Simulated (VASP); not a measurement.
# Ga16CuN16 (a cell with a defect) in VASP: single point with PBE

Aim: the single point of Ga16CuN16 (a cell with a defect) with PBE.

Program: VASP 6.6.1. These are calculated values, not measurements. Logs are shortened: lines on timing, memory, paths and dates and some standing lists are left out, and cuts for length are marked.

## (1) The cell of the first run

The cell holds a defect, 33 atoms: a = 6.437 Å, b = 6.437 Å, c = 10.487 Å, α = 90.00°, β = 90.00°, γ = 120.00°.

## (2) Single point, PBE, collinear spin

Input file INCAR:

```
PREC = Accurate ; ENCUT = 520
EDIFF = 1E-6 ; ISMEAR = -1
SIGMA = 0.01 ; LREAL = Auto
LASPH = True ; NELM = 150
ALGO = Normal ; ISIF = 2
LWAVE = False ; LCHARG = False
ISPIN = 2 ; MAGMOM = 0 0 0 0 0 0 0 0.02 0 0 0 0 0.01 0 0 0.08 0 0 0.06 0.02 0 0.07 0.14 0 0 0.03 0.08 0 0.01 0.07 -0.01 0 0
LORBIT = 11 ; NUPDOWN = 1.0
LMAXMIX = 4 ; GGA = PE
NBANDS = 176
```

Input file KPOINTS:

```
Automatic mesh
0
Gamma
  1 1 1
  0.25 0.25 0.25
```

Input file POSCAR:

```
Ga16CuN16
1.0
    6.4372426900      0.0000000000      0.0000000000
   -3.2186213500      5.5748157000      0.0000000000
    0.0000000000      0.0000000000     10.4870679900
Ga N Cu
16 16 1
Direct
    0.3467514234      0.1721538525      0.2559906165
    0.1665665770      0.3347807534      0.4999404986
    0.3370125442      0.1659886263      0.7438358374
    0.1683778649      0.3368834238      0.9892828968
    0.3329416931      0.6672923735      0.2565691385
    0.1658955397      0.8334533821      0.4993052400
    0.3352044206      0.6659339429      0.7447281745
    0.1657369762      0.8342367264      0.9904540535
    0.8255733958      0.1742902460      0.2584150310
    0.6652143517      0.3344786806      0.5012001453
    0.8341990994      0.1670299163      0.7439333861
    0.6666978779      0.3334173002      0.9941387822
    0.8275933278      0.6536799055      0.2560759597
    0.6653432275      0.8338637993      0.4998316980
    0.8343157741      0.6630059537      0.7434481218
    0.6654006961      0.8329661912      0.9892286395
    0.3337586078      0.1673316304      0.4406991548
    0.1718123028      0.3438771976      0.1965402534
    0.3426198984      0.1715506039      0.9286764431
    0.1684512341      0.3325822951      0.6865413676
    0.3330110376      0.6669059930      0.4433278209
    0.1707177475      0.8290570036      0.1938338725
    0.3338547555      0.6683535745      0.9341145694
    0.1681295131      0.8324901216      0.6856584707
    0.8323434926      0.1684062847      0.4425398981
    0.6668016556      0.3337258306      0.1853732618
    0.8306012925      0.1719255042      0.9293464112
    0.6675386190      0.3322289201      0.6837406801
    0.8320514956      0.6659054218      0.4408917730
    0.6564678467      0.8284941151      0.1970675695
    0.8292116975      0.6571325757      0.9280439499
    0.6687416596      0.8328759640      0.6864490634
   -0.0039381862      0.0051910236      0.1247810161
```

Potentials or basis: VASP PAW PBE potentials, release 64 (Ga_d, N, Cu).

Run with:

```bash
> cat potpaw_PBE.64/Ga_d/POTCAR potpaw_PBE.64/N/POTCAR potpaw_PBE.64/Cu/POTCAR > POTCAR
> mpirun -np 1 vasp_std > vasp.out
```

OUTCAR:

```text
PREC = Accurate
   ENCUT = 520
   EDIFF = 1E-6
   ISMEAR = -1
   LREAL = Auto
   LASPH = True
   NELM = 150
   ISIF = 2
   ISPIN = 2
   LORBIT = 11
   NUPDOWN = 1.0
   GGA = PE

 ion  position               nearest neighbor table
   1  0.347  0.172  0.256-  26 1.93  17 1.94  22 2.02  18 2.03  33 2.39
   2  0.167  0.335  0.500-  21 1.94  20 1.96  25 1.96  17 1.97
   3  0.337  0.166  0.744-  19 1.94  28 1.95  24 1.96  20 1.96
   4  0.168  0.337  0.989-  23 1.94  27 1.99  19 2.00  18 2.17  33 2.33
   5  0.333  0.667  0.257-  30 1.91  18 1.91  22 1.92  21 1.96
   6  0.166  0.833  0.499-  21 1.95  24 1.95  29 1.96  17 1.96
   7  0.335  0.666  0.745-  20 1.96  32 1.96  24 1.96  23 1.99
   8  0.166  0.834  0.990-  23 1.95  31 1.99  19 1.99  22 2.13  33 2.36
   9  0.826  0.174  0.258-  25 1.93  26 1.93  30 2.03  18 2.04  33 2.36
  10  0.665  0.334  0.501-  28 1.91  29 1.95  17 1.95  25 1.96
  11  0.834  0.167  0.744-  27 1.95  28 1.95  32 1.96  20 1.96
  12  0.667  0.333  0.994-  19 1.93  31 1.93  27 1.94  26 2.01
  13  0.828  0.654  0.256-  26 1.93  29 1.94  22 2.02  30 2.03  33 2.40
  14  0.665  0.834  0.500-  21 1.95  32 1.96  25 1.96  29 1.97
  15  0.834  0.663  0.743-  31 1.94  28 1.95  24 1.96  32 1.96
  16  0.665  0.833  0.989-  23 1.94  27 1.99  31 2.00  30 2.18  33 2.33
  17  0.334  0.167  0.441-   1 1.94  10 1.95   6 1.96   2 1.97
  18  0.172  0.344  0.197-   5 1.91   1 2.03  33 2.03   9 2.04   4 2.17
  19  0.343  0.172  0.929-  12 1.93   3 1.94   8 1.99   4 2.00
  20  0.168  0.333  0.687-   7 1.96   2 1.96  11 1.96   3 1.96
  21  0.333  0.667  0.443-   2 1.94  14 1.95   6 1.95   5 1.96
  22  0.171  0.829  0.194-   5 1.92   1 2.02  13 2.02  33 2.09   8 2.13
  23  0.334  0.668  0.934-   4 1.94  16 1.94   8 1.95   7 1.99
  24  0.168  0.832  0.686-   6 1.95   3 1.96  15 1.96   7 1.96
  25  0.832  0.168  0.443-   9 1.93  10 1.96   2 1.96  14 1.96
  26  0.667  0.334  0.185-  13 1.93   1 1.93   9 1.93  12 2.01
  27  0.831  0.172  0.929-  12 1.94  11 1.95   4 1.99  16 1.99
  28  0.668  0.332  0.684-  10 1.91   3 1.95  15 1.95  11 1.95
  29  0.832  0.666  0.441-  13 1.94  10 1.95   6 1.96  14 1.97
  30  0.656  0.828  0.197-   5 1.91  13 2.03   9 2.03  33 2.04  16 2.18
  31  0.829  0.657  0.928-  12 1.93  15 1.94   8 1.99  16 2.00
  32  0.669  0.833  0.686-  14 1.96   7 1.96  11 1.96  15 1.96
  33  0.996  0.005  0.125-  18 2.03  30 2.04  22 2.09  16 2.33   4 2.33   9 2.36   8 2.36   1 2.39
                            13 2.40

  LATTYP: Found a hexagonal cell.
 ALAT       =     6.4372426900
 C/A-ratio  =     1.6291242221

  Lattice vectors:

 A1 = (   6.4372426900,   0.0000000000,   0.0000000000)
 A2 = (  -3.2186213500,   5.5748157000,   0.0000000000)
 A3 = (   0.0000000000,   0.0000000000,  10.4870679900)

Analysis of symmetry for initial positions (statically):
=====================================================================
 Subroutine PRICEL returns:
 Original cell was already a primitive cell.

 Routine SETGRP: Setting up the symmetry group for a
 hexagonal supercell.

 Subroutine GETGRP returns: Found  1 space group operations
 (whereof  1 operations were pure point group operations)
 out of a pool of 24 trial point group operations.

The static configuration has the point symmetry C_1 .

Analysis of symmetry for dynamics (positions and initial velocities):
=====================================================================
 Subroutine PRICEL returns:
 Original cell was already a primitive cell.

 Routine SETGRP: Setting up the symmetry group for a
 hexagonal supercell.

 Subroutine GETGRP returns: Found  1 space group operations
 (whereof  1 operations were pure point group operations)
 out of a pool of 24 trial point group operations.

The dynamic configuration has the point symmetry C_1 .

Analysis of structural, dynamic, and magnetic symmetry:
=====================================================================
 Subroutine PRICEL returns:
 Original cell was already a primitive cell.

 Routine SETGRP: Setting up the symmetry group for a
 hexagonal supercell.

 Subroutine GETGRP returns: Found  1 space group operations
 (whereof  1 operations were pure point group operations)
 out of a pool of 24 trial point group operations.

The overall configuration has the point symmetry C_1 .

 Subroutine INISYM returns: Found  1 space group operations
 (whereof  1 operations are pure point group operations),
 and found     1 'primitive' translations

----------------------------------------------------------------------------------------

                                     Primitive cell

  volume of cell :     376.3436

  direct lattice vectors                    reciprocal lattice vectors
     6.437242690  0.000000000  0.000000000     0.155346015  0.089689064  0.000000000
[... 119 lines left out ...]
 SYSTEM =  unknown system
   PREC   = accura    normal or accurate (medium, high low for compatibility)
   ISTART =      0    job   : 0-new  1-cont  2-samecut
   ICHARG =      2    charge: 1-file 2-atom 10-const
   ISPIN  =      2    spin polarized calculation?
   LNONCOLLINEAR =      F non collinear calculations
   LSORBIT =      F    spin-orbit coupling
   LASPH  =      T    aspherical Exc in radial PAW
   ENCUT  =  520.0 eV  38.22 Ry    6.18 a.u.  11.97 11.97 19.50*2*pi/ulx,y,z
   NELM   =    150;   NELMIN=  2; NELMDL= -5     # of ELM steps
   EDIFF  = 0.1E-05   stopping-criterion for ELM
   LREAL  =      T    real-space projection
   EDIFFG = 0.1E-04   stopping-criterion for IOM
   NSW    =      0    number of steps for IOM
[... 5 lines left out ...]
   TEBEG  =    0.0;   TEEND  =   0.0 temperature during run
   PSTRESS=    0.0 pullay stress
   NELECT =     299.0000    total number of electrons
   NUPDOWN=       1.0000    fix difference up-down
   EMIN   =  10.00;   EMAX   =-10.00  energy-range for DOS
   EFERMI =   0.00;   METHOD = LEGACY
   ISMEAR =    -1;   SIGMA  =   0.01  broadening in eV -4-tet -1-fermi 0-gaus
   EFERMI_NEDOS =   21; number of points for ismear=-14 and -15
   IALGO  =     38    algorithm
   IMIX   =      4    mixing-type and parameters
     AMIX     =   0.40;   BMIX     =  1.00
     AMIX_MAG =   1.60;   BMIX_MAG =  1.00
  volume/ion in A,a.u.               =      11.40        76.96
  Fermi-wavevector in a.u.,A,eV,Ry     =   1.516249  2.865294 31.279926  2.299010
  Thomas-Fermi vector in A             =   2.625664
   LORBIT       =     11    0 simple, 1 ext, 2 COOP (PROOUT), +10 PAW based schemes
   GGA     = PE    functional components
   LHFCALC =     F    Hartree Fock is set to
   AEXX    =    0.0000 exact exchange contribution
   IVDW    =     0    specifies the selected vdW correction
   LEPSILON=     F    determine dielectric tensor
   LRPA    =     F    only Hartree local field effects (RPA)
 spin polarized calculation
  energy-cutoff  :      520.00
  volume of cell :      376.34
 maximum number of plane-waves:     10144
   NGX = 23   NGY = 23   NGZ = 39

 number of electron     298.9999872 magnetization       0.9999813

 Free energy of the ion-electron system (eV)
  ---------------------------------------------------
  ext. energy  EPLUGINS =         0.00000000
  ---------------------------------------------------
  free energy    TOTEN  =      -195.96593470 eV

  energy without entropy =     -195.96593470  energy(sigma->0) =     -195.96593470

 E-fermi :   5.6541     XC(G=0): -11.7346

 val. band max:        8.5838142707   @ k =   0.5000   0.2500   0.2500
 cond. band min:       8.8526838351   @ k =   0.2500   0.2500   0.2500
 fundamental gap:      0.2688695644
 Fermi energy:         8.8393364075

 spin component 1

 k-point     1 :       0.2500    0.2500    0.2500
  band No.  band energies     occupation
      1     -10.2211      1.00000
      2     -10.0051      1.00000
      3      -9.9305      1.00000
      4      -9.8787      1.00000
      5      -9.8276      1.00000
      6      -9.7395      1.00000
[... 973 lines left out ...]
    160      11.1471      0.00000
    161      11.1945      0.00000
 Fermi energy:         5.6541296889

 spin component 2

 k-point     1 :       0.2500    0.2500    0.2500
  band No.  band energies     occupation
      1     -10.1963      1.00000
      2      -9.9871      1.00000
      3      -9.9056      1.00000
      4      -9.8590      1.00000
      5      -9.8117      1.00000
      6      -9.7230      1.00000
[... 973 lines left out ...]
    160      11.1856      0.00000
    161      11.2237      0.00000
 [bands above 161 left out]

------------------------ aborting loop because EDIFF is reached ----------------------------------------

  FORCE on cell =-STRESS in cart. coord.  units (eV):
  Direction    XX          YY          ZZ          XY          YZ          ZX
  --------------------------------------------------------------------------------------
  -------------------------------------------------------------------------------------
  Total       11.5800003     12.0455974     25.2608711      0.3862256      0.0429236     -0.0710444
  in kB       49.2986098     51.2807592    107.5410876      1.6442475      0.1827351     -0.3024516
  external PRESSURE =      69.3734856 kB  Pullay stress =       0.0000000 kB

 VOLUME and BASIS-vectors are now :
 -----------------------------------------------------------------------------
  energy-cutoff  :      520.00
  volume of cell :      376.34
      direct lattice vectors                 reciprocal lattice vectors
     6.437242690  0.000000000  0.000000000     0.155346015  0.089689064  0.000000000
    -3.218621350  5.574815700  0.000000000     0.000000000  0.179378127  0.000000000
     0.000000000  0.000000000 10.487067990     0.000000000  0.000000000  0.095355537

 POSITION                                       TOTAL-FORCE (eV/Angst)
 -----------------------------------------------------------------------------------
      1.67803      0.95973      2.68459        -0.046540      0.105799      0.024159
     -0.00530      1.86634      5.24291         0.066066     -0.031314     -0.007308
      1.63518      0.92536      7.80066        -0.057865      0.054596      0.003682
     -0.00041      1.87806     10.37468         0.091287     -0.012024     -0.005978
     -0.00453      3.72003      2.69066        -0.015715     -0.006772     -0.014239
     -1.61466      4.64635      5.23625         0.073161     -0.022211      0.022732
[... 25 lines left out ...]
      1.62414      4.64313      7.19884        -0.004911     -0.018948     -0.023615
      6.39518      0.02894      1.30859         0.123423     -0.087968     -0.050881
 -----------------------------------------------------------------------------------
    total drift:                               -0.007612      0.000071      0.008473

  FREE ENERGIE OF THE ION-ELECTRON SYSTEM (eV)
  ---------------------------------------------------
  free  energy   TOTEN  =      -195.9659347010 eV

  energy  without entropy=     -195.9659347010  energy(sigma->0) =     -195.96593470

 total charge

# of ion       s       p       d       tot
------------------------------------------
    1        0.799   0.880  10.171  11.850
    2        0.794   0.879  10.172  11.845
    3        0.798   0.888  10.176  11.862
    4        0.805   0.836  10.143  11.784
    5        0.798   0.920  10.199  11.917
    6        0.794   0.881  10.172  11.847
[... 25 lines left out ...]
   32        1.235   2.494   0.000   3.729
   33        0.501   0.519   9.355  10.376
--------------------------------------------------
tot         33.136  54.280 172.060 259.476

 magnetization (x)

# of ion       s       p       d       tot
------------------------------------------
    1        0.001  -0.001   0.000   0.000
    2        0.001   0.001   0.000   0.002
    3        0.006   0.004   0.001   0.011
    4        0.011   0.011   0.007   0.028
    5        0.008   0.027   0.002   0.038
    6        0.001   0.001   0.000   0.002
[... 25 lines left out ...]
   32        0.001   0.003   0.000   0.004
   33        0.094   0.047  -0.004   0.137
--------------------------------------------------
tot          0.284   0.453   0.027   0.765
```

Wall time 42 min (1 thread of Intel Xeon Platinum 8488C (Sapphire Rapids), shared host); peak memory 0.89 GiB.

What came out:

| Quantity | Value |
| --- | --- |
| Free energy | -195.9659 eV |
| Pressure | 6.9 GPa |
| Largest force | 0.161 eV/Å |
| Net moment | 1.00 μB per cell |
| Site moments | Ga +0.00, +0.01, +0.03, +0.04 (each value once); N +0.01, +0.06, +0.07, +0.02, +0.05, +0.00 (each value once); Cu +0.14 μB |
| Valence electrons inside the program's atomic spheres | Ga 11.85, 11.86, 11.78, 11.92, 11.82, 11.89, 11.84 (each value once); N 3.73, 3.70, 3.74, 3.72, 3.75 (each value once); Cu 10.38 |

Forces on the atoms (eV/Å):
```
Ga  -0.047  0.106  0.024
Ga   0.066 -0.031 -0.007
Ga  -0.058  0.055  0.004
Ga   0.091 -0.012 -0.006
Ga  -0.016 -0.007 -0.014
Ga   0.073 -0.022  0.023
Ga  -0.039  0.038  0.001
Ga   0.058 -0.026 -0.029
Ga  -0.045  0.046 -0.014
Ga   0.056 -0.040  0.013
Ga  -0.057  0.028  0.011
Ga   0.050 -0.013 -0.004
Ga  -0.091 -0.013  0.025
Ga   0.055 -0.030  0.001
Ga  -0.076  0.033  0.001
Ga   0.056 -0.058 -0.029
N   -0.004  0.007  0.025
N    0.002  0.021  0.004
N   -0.022 -0.003  0.036
N    0.000 -0.012 -0.031
N   -0.060  0.040 -0.012
N    0.088 -0.046  0.096
N   -0.055  0.022  0.001
N   -0.004 -0.005  0.032
N   -0.030 -0.003 -0.045
N    0.001 -0.014  0.029
N   -0.095  0.003 -0.130
N    0.030 -0.006 -0.008
N    0.009  0.009  0.009
N   -0.019 -0.001 -0.013
N   -0.036  0.042  0.082
N   -0.005 -0.019 -0.024
Cu   0.123 -0.088 -0.051
```

Stress tensor (GPa, compression positive):
```
 4.93  0.16 -0.03
 0.16  5.13  0.02
-0.03  0.02 10.75
```

Caveat: the k points lie up to 0.56 Å⁻¹ apart; the total moment is fixed, so each spin has its own Fermi level and the state may be an excited one.
